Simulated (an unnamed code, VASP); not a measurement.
# One calculation of Zr2TiC3, two programs

```
Zr Ti C
1.0
     3.25776    0.00000    0.00000
    -1.62888    2.82130    0.00000
     0.00000    0.00000    7.91332
Zr Ti C
2 1 3
Direct
  0.66667 0.33333 0.17363
  0.33333 0.66667 0.82637
  0.00000 0.00000 0.50000
  0.66667 0.33333 0.65288
  0.00000 0.00000 0.00000
  0.33333 0.66667 0.34712
```

Alike in both runs: functional PBE; k mesh 6 × 6 × 2; occupations gaussian, width 0.1 eV; no spin polarisation.

The unnamed code relaxed the structure, and its values are those at the end. VASP's run is a single point on that final structure, the one shown.

```csv
,VASP,unnamed code
version,VASP 6.6.1,unnamed code
potentials or method,"VASP PAW PBE potentials, release 64 (Zr_sv, Ti_sv, C)","scalar-relativistic, plane waves, PAW"
plane-wave cutoff (eV),520,420
valence electrons in the cell,48,48
```

|  | VASP | unnamed code | unnamed code less VASP |
| --- | --- | --- | --- |
| gap on the k mesh at the Fermi level (eV) | none | none | - |
| pressure (GPa) | -0.1 | -0.3 | -0.26 |
| rms of the force components (eV/Å) | 0.005 | 0.006 | +0.0011 |

A gap of «none» marks a metal or a gap that the smearing closes.

The k mesh is coarse, so the values compare programs but aren't converged.

Cost of the runs:

- unnamed code: 7.8 s of wall time on 1 thread of an Intel Xeon 6975P-C (Granite Rapids), started by `dft run input.yaml --threads 1 --pin off --max-ram 2560MiB --backend cpu --events-out ev --progress --plain --runs-dir out`.

Each time is that of a single run on a host shared with other jobs, which can slow it. The unnamed code's time covers its whole relaxation, of 6 steps. The unnamed code was a development build.
